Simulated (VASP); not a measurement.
# MgSnO2 (P1) in VASP: relaxation of cell and atoms with PBE

Aim: the relaxation of cell and atoms of MgSnO2 with PBE.

Program: VASP 6.6.1. These are calculated values, not measurements. Logs are shortened: lines on timing, memory, paths and dates and some standing lists are left out, and cuts for length are marked.

### 1 The cell of the first run

The typed cell holds 8 atoms: a = 4.015 Å, b = 4.029 Å, c = 9.465 Å, α = 89.87°, β = 90.65°, γ = 91.06°.

### 2 Relaxation of cell and atoms, PBE

Input file INCAR:

```
SYSTEM = MgSnO2
PREC     = Accurate       ! precision mode
ENCUT    = 600            ! plane-wave cutoff, eV
EDIFF    = 1E-6           ! SCF threshold, eV
ISMEAR   = 0              ! smearing method
SIGMA    = 0.1            ! smearing width, eV
LREAL    = .FALSE.        ! projectors in reciprocal space
LASPH    = .TRUE.         ! aspherical terms in the spheres
NELM     = 80             ! most SCF steps
ALGO     = Normal         ! electronic algorithm
ISIF     = 3              ! what is computed and relaxed
LWAVE    = .FALSE.        ! write WAVECAR
LCHARG   = .FALSE.        ! write CHGCAR
GGA      = PE             ! functional
IBRION   = 2              ! ionic algorithm
NSW      = 80             ! ionic steps
EDIFFG   = -0.025         ! ionic threshold
```

Input file KPOINTS:

```
Automatic mesh
0
G
  4 4 2
  0 0 0
```

Input file POSCAR:

```
MgSnO2
1.0
    4.0146122447     -0.0373013544     -0.0228352158
   -0.0373013544      4.0287619187      0.0045142545
   -0.0536306232      0.0106021455      9.4649362228
Mg Sn O
2 2 4
Direct
    0.0004786192      0.4772207732      0.5019184896
    0.5089292527     -0.0100568434      0.5134695100
    0.0003034716      0.5425203664      0.1251970998
    0.5423317398      0.0193847621      0.8895708697
    0.5207461418      0.5166510523      0.4882287871
   -0.0140480722      0.0145686082      0.4800385424
    0.4783883819      0.4682878768      0.0154848911
   -0.0371295349     -0.0285765956     -0.0139081898
```

Potentials or basis: VASP PAW PBE potentials, release 64 (Mg, Sn_d, O).

Run with:

```console
> cat potpaw_PBE.64/Mg/POTCAR potpaw_PBE.64/Sn_d/POTCAR potpaw_PBE.64/O/POTCAR > POTCAR
> mpirun -np 1 vasp_std > vasp.out
```

OUTCAR:

```text
SYSTEM = MgSnO2
   PREC = Accurate
   ENCUT = 600
   EDIFF = 1E-6
   ISMEAR = 0
   LREAL = .FALSE.
   LASPH = .TRUE.
   NELM = 80
   ISIF = 3
   GGA = PE
   IBRION = 2
   NSW = 80
   EDIFFG = -0.025

 ion  position               nearest neighbor table
   1  0.000  0.477  0.502-   6 1.88   5 1.94   5 2.10   6 2.18   2 2.76   2 2.86   2 2.88   2 2.89
                             3 3.57
   2  0.509  0.990  0.513-   5 1.92   6 1.95   6 2.12   5 2.13   1 2.76   1 2.86   1 2.88   1 2.89
                             4 3.56
   3  0.000  0.543  0.125-   8 2.18   7 2.22   7 2.34   8 2.65   4 3.47   4 3.55   1 3.57   4 3.65

   4  0.542  0.019  0.890-   8 1.92   7 2.19   8 2.51   7 2.53   3 3.47   3 3.55   2 3.56   3 3.65

   5  0.521  0.517  0.488-   2 1.92   1 1.94   1 2.10   2 2.13
   6  0.986  0.015  0.480-   1 1.88   2 1.95   2 2.12   1 2.18
   7  0.478  0.468  0.015-   4 2.19   3 2.22   3 2.34   4 2.53
   8  0.963  0.971  0.986-   4 1.92   3 2.18   4 2.51   3 2.65

  LATTYP: Found a triclinic cell.
 ALAT       =     5.7403503681
 B/A-ratio  =     0.7018625812
 C/A-ratio  =     1.6488704512
 COS(alpha) =     0.0022929808
 COS(beta)  =     0.0095573050
 COS(gamma) =     0.7148398461

  Lattice vectors:

 A1 = (   4.0519135991,  -4.0660632731,  -0.0273494703)
 A2 = (   0.0373013544,  -4.0287619187,  -0.0045142545)
 A3 = (   0.0536306232,  -0.0106021455,  -9.4649362228)

Analysis of symmetry for initial positions (statically):
=====================================================================
 Subroutine PRICEL returns:
 Original cell was already a primitive cell.

 Routine SETGRP: Setting up the symmetry group for a
 triclinic supercell.

 Subroutine GETGRP returns: Found  1 space group operations
 (whereof  1 operations were pure point group operations)
 out of a pool of  2 trial point group operations.

The static configuration has the point symmetry C_1 .

Analysis of symmetry for dynamics (positions and initial velocities):
=====================================================================
 Subroutine PRICEL returns:
 Original cell was already a primitive cell.

 Routine SETGRP: Setting up the symmetry group for a
 triclinic supercell.

 Subroutine GETGRP returns: Found  1 space group operations
 (whereof  1 operations were pure point group operations)
 out of a pool of  2 trial point group operations.

The dynamic configuration has the point symmetry C_1 .

 Subroutine INISYM returns: Found  1 space group operations
 (whereof  1 operations are pure point group operations),
 and found     1 'primitive' translations

----------------------------------------------------------------------------------------

                                     Primitive cell

  volume of cell :     153.0668

  direct lattice vectors                    reciprocal lattice vectors
     4.014612245 -0.037301354 -0.022835216     0.249119489  0.002304960  0.001408990
    -0.037301354  4.028761919  0.004514255     0.002304960  0.248236852 -0.000265002
    -0.053630623  0.010602146  9.464936223     0.000599929 -0.000112834  0.105656641

  length of vectors
     4.014850472  4.028937126  9.465094102     0.249134137  0.248247694  0.105658405

  position of ions in fractional coordinates (direct lattice)
     0.000478619  0.477220773  0.501918490
     0.508929253  0.989943157  0.513469510
     0.000303472  0.542520366  0.125197100
     0.542331740  0.019384762  0.889570870
     0.520746142  0.516651052  0.488228787
     0.985951928  0.014568608  0.480038542
     0.478388382  0.468287877  0.015484891
     0.962870465  0.971423404  0.986091810

  ion indices of the primitive-cell ions
   primitive index   ion index
                 1           1
                 2           2
                 3           3
                 4           4
                 5           5
                 6           6
                 7           7
                 8           8

----------------------------------------------------------------------------------------

 KPOINTS: Automatic mesh

Automatic generation of k-mesh.
 Grid dimensions read from file:
 generate k-points for:    4    4    2

 Generating k-lattice:

  Cartesian coordinates                     Fractional coordinates (reciprocal lattice)
     0.062279872  0.000576240  0.000352247     0.250000000  0.000000000 -0.000000000
     0.000576240  0.062059213 -0.000066250     0.000000000  0.250000000 -0.000000000
     0.000299965 -0.000056417  0.052828321     0.000000000  0.000000000  0.500000000

  Length of vectors
     0.062283534  0.062061923  0.052829202

  Shift w.r.t. Gamma in fractional coordinates (k-lattice)
     0.000000000  0.000000000  0.000000000

 Subroutine IBZKPT returns following result:
 ===========================================

 Found     20 irreducible k-points:

 Following reciprocal coordinates:
            Coordinates               Weight
  0.000000  0.000000  0.000000      1.000000
  0.250000  0.000000 -0.000000      2.000000
  0.500000  0.000000 -0.000000      1.000000
 -0.000000  0.250000  0.000000      2.000000
  0.250000  0.250000 -0.000000      2.000000
  0.500000  0.250000 -0.000000      2.000000
[... 12 lines left out ...]
  0.250000  0.500000  0.500000      2.000000
  0.500000  0.500000  0.500000      1.000000
   k-points           NKPTS =     20   k-points in BZ     NKDIM =     20   number of bands    NBANDS=     33
   number of dos      NEDOS =    301   number of ions     NIONS =      8
   total plane-waves  NPLWV =  81920
   dimension x,y,z NGX =    32 NGY =   32 NGZ =   80
   dimension x,y,z NGXF=    64 NGYF=   64 NGZF=  160
   ions per type =               2   2   4
   NGX,Y,Z   is equivalent  to a cutoff of  13.25, 13.20, 14.05 a.u.
   NGXF,Y,Z  is equivalent  to a cutoff of  26.50, 26.41, 28.10 a.u.
 SYSTEM =  MgSnO2
   PREC   = accura    normal or accurate (medium, high low for compatibility)
   ISTART =      0    job   : 0-new  1-cont  2-samecut
   ICHARG =      2    charge: 1-file 2-atom 10-const
   ISPIN  =      1    spin polarized calculation?
   LNONCOLLINEAR =      F non collinear calculations
   LSORBIT =      F    spin-orbit coupling
   LASPH  =      T    aspherical Exc in radial PAW
   ENCUT  =  600.0 eV  44.10 Ry    6.64 a.u.   8.02  8.05 18.90*2*pi/ulx,y,z
   NELM   =     80;   NELMIN=  2; NELMDL= -5     # of ELM steps
   EDIFF  = 0.1E-05   stopping-criterion for ELM
   LREAL  =      F    real-space projection
   EDIFFG = -.3E-01   stopping-criterion for IOM
   NSW    =     80    number of steps for IOM
   IBRION =      2    ionic relax: 0-MD 1-quasi-New 2-CG
   NFREE  =      1    steps in history (QN), initial steepest desc. (CG)
   ISIF   =      3    stress and relaxation
   ISYM   =      2    0-nonsym 1-usesym 2-fastsym
   POTIM  = 0.5000    time-step for ionic-motion
   TEBEG  =    0.0;   TEEND  =   0.0 temperature during run
   PSTRESS=    0.0 pullay stress
   NELECT =      56.0000    total number of electrons
   NUPDOWN=      -1.0000    fix difference up-down
   EMIN   =  10.00;   EMAX   =-10.00  energy-range for DOS
   EFERMI =   0.00;   METHOD = LEGACY
   ISMEAR =     0;   SIGMA  =   0.10  broadening in eV -4-tet -1-fermi 0-gaus
   EFERMI_NEDOS =   21; number of points for ismear=-14 and -15
   IALGO  =     38    algorithm
   IMIX   =      4    mixing-type and parameters
     AMIX     =   0.40;   BMIX     =  1.00
     AMIX_MAG =   1.60;   BMIX_MAG =  1.00
  volume/ion in A,a.u.               =      19.13       129.12
  Fermi-wavevector in a.u.,A,eV,Ry     =   1.170875  2.212633 18.652880  1.370948
  Thomas-Fermi vector in A             =   2.307327
   LORBIT       =      0    0 simple, 1 ext, 2 COOP (PROOUT), +10 PAW based schemes
   GGA     = PE    functional components
   LHFCALC =     F    Hartree Fock is set to
   AEXX    =    0.0000 exact exchange contribution
   IVDW    =     0    specifies the selected vdW correction
   LEPSILON=     F    determine dielectric tensor
   LRPA    =     F    only Hartree local field effects (RPA)
 conjugate gradient relaxation of ions
 non-spin polarized calculation
 Gauss-broadening in eV      SIGMA  =   0.10
  energy-cutoff  :      600.00
  volume of cell :      153.07
 maximum number of plane-waves:      5158
   NGX = 17   NGY = 17   NGZ = 37

--------------------------------------- Ionic step        1  -------------------------------------------

 number of electron      56.0000004 magnetization

 Free energy of the ion-electron system (eV)
  ---------------------------------------------------
  ext. energy  EPLUGINS =         0.00000000
  ---------------------------------------------------
  free energy    TOTEN  =       -43.81700143 eV

  energy without entropy =      -43.81700143  energy(sigma->0) =      -43.81700143

------------------------ aborting loop because EDIFF is reached ----------------------------------------

  FORCE on cell =-STRESS in cart. coord.  units (eV):
  Direction    XX          YY          ZZ          XY          YZ          ZX
  --------------------------------------------------------------------------------------
  -------------------------------------------------------------------------------------
  Total        2.8993818     -0.4802598      0.5367963      1.3334137      0.0064621      2.2369156
  in kB       30.3483399     -5.0269635      5.6187411     13.9570757      0.0676402     23.4141898
  external PRESSURE =      10.3133725 kB  Pullay stress =       0.0000000 kB
[... 107 lines left out ...]
  FREE ENERGIE OF THE ION-ELECTRON SYSTEM (eV)
  ---------------------------------------------------
  free  energy   TOTEN  =       -44.5114909098 eV

  energy  without entropy=      -44.5114909098  energy(sigma->0) =      -44.51149091

[... ionic steps 4 to 41 ...]

--------------------------------------- Ionic step       42  -------------------------------------------

 number of electron      55.9999999 magnetization

------------------------ aborting loop because EDIFF is reached ----------------------------------------

  FORCE on cell =-STRESS in cart. coord.  units (eV):
  Direction    XX          YY          ZZ          XY          YZ          ZX
  --------------------------------------------------------------------------------------
  -------------------------------------------------------------------------------------
  Total        0.0432971     -0.0677202     -0.0172157      0.0077415     -0.0178959     -0.0173339
  in kB        0.4859250     -0.7600271     -0.1932129      0.0868834     -0.2008466     -0.1945388
  external PRESSURE =      -0.1557717 kB  Pullay stress =       0.0000000 kB
[... 69 lines left out ...]
  energy  without entropy=      -44.9800036569  energy(sigma->0) =      -44.98000366

--------------------------------------- Ionic step       44  -------------------------------------------

 number of electron      55.9999998 magnetization

 Free energy of the ion-electron system (eV)
  ---------------------------------------------------
  ext. energy  EPLUGINS =         0.00000000
  ---------------------------------------------------
  free energy    TOTEN  =       -44.98022245 eV

  energy without entropy =      -44.98022245  energy(sigma->0) =      -44.98022245

 E-fermi :   3.3116     XC(G=0):  -8.8798

 val. band max:        2.8217417296   @ k =   0.2500   0.0000  -0.0000
 cond. band min:       4.7708780551   @ k =   0.0000   0.0000   0.0000
 fundamental gap:      1.9491363255
 Fermi energy:         3.3116132243

 k-point     1 :       0.0000    0.0000    0.0000
  band No.  band energies     occupation
      1     -18.2391      2.00000
      2     -17.9012      2.00000
      3     -17.8775      2.00000
      4     -17.8747      2.00000
      5     -17.8614      2.00000
      6     -17.8427      2.00000
[... 744 lines left out ...]
  FREE ENERGIE OF THE ION-ELECTRON SYSTEM (eV)
  ---------------------------------------------------
  free  energy   TOTEN  =       -44.9802224469 eV

  energy  without entropy=      -44.9802224469  energy(sigma->0) =      -44.98022245

 reached required accuracy - stopping structural energy minimisation
```

It took 50 min on 1 thread of Oxide Virtual Turin-like, shared host; peak memory 0.33 GiB.

What came out:

```
Free energy                           : -44.9802 eV
Relaxed volume                        : 17.88 Å³/atom
Relaxed cell                          : a = 3.789 Å, b = 3.985 Å, c = 9.477 Å, α = 89.93°, β = 90.79°, γ = 90.01°
Space group after relaxing (to 0.1 Å) : P2_1/m (No. 11)
Energy gained by relaxing             : 145.4 meV/atom
Ionic steps                           : 44
Pressure after relaxing               : 0.0 GPa
Largest force after relaxing          : 0.015 eV/Å
Band gap on the k mesh                : 1.95 eV (least direct gap 1.98 eV)
```

Forces on the atoms (eV/Å):
```
Mg  -0.009  0.002 -0.002
Mg   0.006 -0.009  0.001
Sn  -0.002  0.004  0.010
Sn   0.000 -0.005  0.005
O    0.007  0.008 -0.010
O   -0.005 -0.001 -0.007
O    0.001  0.000  0.010
O    0.002  0.001 -0.008
```

The path:
| step | energy change (eV) | largest force (eV/Å) | pressure (GPa) | volume (Å³) |
| --- | --- | --- | --- | --- |
| 1 | 0.0000 | 3.2252 | 1.03 | 153.07 |
| 3 | -0.6945 | 0.8690 | -3.76 | 155.54 |
| 5 | -0.9037 | 0.6647 | 0.73 | 147.43 |
| 7 | -0.9913 | 0.5386 | 0.13 | 147.04 |
| 9 | -1.0384 | 0.3048 | -0.83 | 147.43 |
| 11 | -1.0573 | 0.3030 | 0.44 | 145.19 |
| 13 | -1.0688 | 0.1962 | -0.05 | 145.46 |
| 15 | -1.0734 | 0.1230 | -0.16 | 145.36 |
| 17 | -1.0759 | 0.1305 | 0.22 | 144.61 |
| 19 | -1.0803 | 0.2460 | -0.44 | 144.94 |
| 21 | -1.0836 | 0.2465 | -0.44 | 144.69 |
| 23 | -1.0921 | 0.2443 | -0.48 | 143.53 |
| 25 | -1.1049 | 0.2332 | 0.82 | 141.15 |
| 27 | -1.1262 | 0.2818 | 0.44 | 140.89 |
| 29 | -1.1306 | 0.3871 | 0.19 | 140.74 |
| 31 | -1.1483 | 0.2283 | -0.37 | 141.16 |
| 33 | -1.1545 | 0.1233 | 0.47 | 140.30 |
| 35 | -1.1595 | 0.0721 | 0.02 | 141.34 |
| 37 | -1.1610 | 0.0601 | 0.05 | 141.71 |
| 39 | -1.1619 | 0.0492 | 0.06 | 142.08 |
| 41 | -1.1625 | 0.0547 | -0.08 | 142.67 |
| 43 | -1.1630 | 0.0469 | 0.06 | 142.85 |
| 44 | -1.1632 | 0.0147 | -0.02 | 143.06 |

Final structure:
```
CELL_PARAMETERS angstrom
3.78843 0.00001 -0.02711
-0.00059 3.98511 0.00333
-0.06295 0.00438 9.47661
ATOMIC_POSITIONS crystal
Mg 0.00158 0.50008 0.47680
Mg 0.50275 0.00005 0.52519
Sn 0.00212 0.49934 0.12133
Sn 0.49366 0.00066 0.87655
O 0.50379 0.49983 0.54482
O 0.00054 0.00015 0.45739
O 0.49758 0.49994 0.99356
O 0.99798 0.99995 0.00435
```

Levels at points of the mesh, in eV from the valence-band top:
```tsv
k point	band 24	band 25	band 26	band 27	band 28	band 29	band 30	band 31	band 32	band 33
(0.00, 0.00, 0.00)	-2.20	-0.80	-0.72	-0.70	-0.03	1.95	2.74	4.79	5.29	5.54
(0.50, 0.00, 0.00)	-1.95	-1.57	-1.53	-0.39	-0.36	2.67	2.69	5.02	5.04	6.52
(0.00, 0.50, 0.00)	-1.79	-1.11	-1.10	-1.02	-1.02	3.17	3.19	4.65	4.67	6.61
(0.50, 0.50, 0.00)	-1.38	-1.24	-1.24	-0.67	-0.66	2.53	2.54	5.02	5.04	5.96
(0.00, 0.00, 0.50)	-1.80	-1.04	-0.72	-0.70	-0.48	2.24	2.87	4.82	5.19	5.33
(0.50, 0.00, 0.50)	-1.95	-1.59	-1.57	-0.33	-0.30	2.65	2.67	5.08	5.10	6.52
(0.00, 0.50, 0.50)	-1.79	-1.21	-1.20	-0.88	-0.87	3.09	3.11	4.80	4.81	6.61
(0.50, 0.50, 0.50)	-1.36	-1.27	-1.27	-0.70	-0.69	2.74	2.75	4.62	4.63	5.60
```

Caveat: spin-orbit coupling is left out, which moves the levels of the heavy elements. A k mesh can miss the band edges.
